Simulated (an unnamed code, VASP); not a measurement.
# One calculation of BaZrO3, two programs

```
Ba Zr O
1.0
     4.22717    0.00000    0.00000
     0.00000    4.22717    0.00000
     0.00000    0.00000    4.22717
Ba Zr O
1 1 3
Cartesian
  0.0000 0.0000 0.0000
  2.1136 2.1136 2.1136
  0.0000 2.1136 2.1136
  2.1136 2.1136 0.0000
  2.1136 0.0000 2.1136
```

Alike in both runs: task single point; functional revPBE; k mesh 6 × 6 × 6; occupations gaussian, width 0.05 eV; non-collinear spin, spin-orbit coupling.

|  | VASP | unnamed code |
| --- | --- | --- |
| version | VASP 6.6.1 | unnamed code |
| potentials or method | VASP PAW PBE potentials, release 64 (Ba_sv, Zr_sv, O) | plane waves, PAW |
| plane-wave cutoff (eV) | 520 | 420 |
| valence electrons in the cell | 40 | 40 |

```tsv
	VASP	unnamed code	unnamed code less VASP
pressure (GPa)	3.4	2.5	-0.90
```

VASP's potentials were made for PBE, not for revPBE. With one functional, cell and mesh, what is left measures potentials, basis and numerics.

Cost of the runs:

- unnamed code: 7.7 s of wall time on 4 threads of an Arm Neoverse N1, started by `dft run input.yaml --threads 4 --pin off --max-ram 7168MiB --backend cpu --events-out ev --progress --plain --runs-dir out`.

Each time is that of a single run on a host shared with other jobs, which can slow it. A time includes anything else that the run computed. The unnamed code was a development build. These times show the scale of the cost.
